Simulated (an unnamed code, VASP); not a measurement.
**ZrB2: VASP beside the unnamed code**

```
Zr B
1.0
     3.16500    0.03165    0.03165
    -1.55509    2.72515    0.01158
     0.03520    0.03520    3.52000
Zr B
1 2
Direct
  0.00000 0.00000 0.00000
  0.33333 0.66667 0.50000
  0.66667 0.33333 0.50000
```

Change from the starting cell: equal xy, yz and zx shear strains of +2 %.

Alike in both runs: task single point; functional LDA; k mesh 13 × 13 × 10; occupations fermi-dirac, width 0.03 eV; no spin polarisation.

|  | VASP | unnamed code |
| --- | --- | --- |
| version | VASP 6.6.1 | unnamed code |
| potentials or method | VASP PAW LDA potentials, release 64 (Zr_sv, B), cutoff 520 eV | all-electron LAPW, scalar-relativistic |

The unnamed code gave:

```
pressure (GPa)                                                : -6.9
traceless stress, the component that is largest in VASP (GPa) : -4.99
rms of the force components (eV/Å)                            : 0.019
```

Q: Which values does VASP return?

A: Pressure (GPa): -6.5; traceless stress, the component that is largest in VASP (GPa): -5.00; rms of the force components (eV/Å): 0.019.

LDA's correlation is that of Perdew and Zunger in VASP and of Perdew and Wang (1992) in the unnamed code. Atom by atom the forces differ by 0.000 eV/Å (rms over components). The unnamed code ran all-electron here, and VASP with PAW potentials.

Run times:

|  | VASP | unnamed code |
| --- | --- | --- |
| wall time | not given | 134 s |
| run on | 1 core | 1 thread |
| processor | Intel Xeon 8259CL | Arm Neoverse V2 |
| launch command | `mpirun -np 1 vasp_std > vasp.out` | `dft run input.yaml --threads 1 --pin off --max-ram 4096MiB --backend cpu --events-out ev --progress --plain --runs-dir out` |

Each run was timed once on a shared host, so it is rough. A run may also have computed things that aren't shown. The unnamed code was a development build.
